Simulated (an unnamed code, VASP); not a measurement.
# AlP in VASP and in the unnamed code

Contents of INCAR:

```
SYSTEM = AlP
PREC = Accurate ; ENCUT = 500
EDIFF = 1E-6 ; ISMEAR = -1
SIGMA = 0.05 ; LREAL = .False.
LASPH = .True. ; NELM = 120
ALGO = Normal ; ISIF = 2
LWAVE = .False. ; LCHARG = .True.
GGA = PE ; LELF = .True.
LVHAR = .True. ; NBANDS = 11
GGA_COMPAT = .False.
```

Contents of KPOINTS:

```
regular mesh
0
Gamma
  8 8 8
  0 0 0
```

POSCAR

```
AlP
1.0
    0.0000000000      2.7435501949      2.7435501949
    2.7435501949      0.0000000000      2.7435501949
    2.7435501949      2.7435501949      0.0000000000
P Al
1 1
Direct
    0.7500000000      0.7500000000      0.7500000000
    0.0000000000      0.0000000000      0.0000000000
```

The input input.yaml:

```yaml
crystal:
  lattice:
    - [0.0, 2.7435501949, 2.7435501949]
    - [2.7435501949, 0.0, 2.7435501949]
    - [2.7435501949, 2.7435501949, 0.0]
  atoms:
    - { symbol: P, position: [0.75, 0.75, 0.75] }
    - { symbol: Al, position: [0.0, 0.0, 0.0] }
hamiltonian:
  xc: pbe
  pseudopotentials: { kind: paw }
kpoints:
  mp_grid: { grid: [8, 8, 8] }
scf:
  occupations: { method: fermi_dirac, width: 0.05 }
output:
  forces: true
  stress: true
  eigenvalues: true
```

Alike in both runs: task single point; functional PBE; k mesh 8 × 8 × 8; occupations fermi-dirac, width 0.05 eV; no spin polarisation.

```csv
,VASP,unnamed code
version,VASP 6.6.1,unnamed code
potentials or method,"VASP PAW PBE potentials, release 64 (P, Al)",unnamed-code PAW
plane-wave cutoff (eV),500,420
valence electrons in the cell,8,8
```

The unnamed code gave:

| Quantity | Value |
| --- | --- |
| gap on the k mesh at the Fermi level (eV) | 1.61 |
| least direct gap on the mesh (eV) | 3.18 |
| pressure (GPa) | 1.0 |

**Question.** Estimate VASP's values.

**Answer.** gap on the k mesh at the Fermi level (eV): 1.61; least direct gap on the mesh (eV): 3.18; pressure (GPa): 0.9.

The functional is the same, so the differences come from potentials, cutoffs and numerics.

Run times:

|  | VASP | unnamed code |
| --- | --- | --- |
| wall time | not given | 0.85 s |
| run on | 1 core | 1 thread |
| processor | Intel Xeon Platinum 8375C (Ice Lake) | Intel Xeon at 2.3 GHz |
| launch command | `mpirun -np 1 vasp_std > vasp.out` | `dft run input.yaml --threads 1 --pin off --max-ram 3584MiB --backend cpu --events-out ev --progress --plain --runs-dir out` |

Each time is that of a single run on a shared host, so it is rough. A run may also have computed things that aren't shown. The unnamed code was a development build.
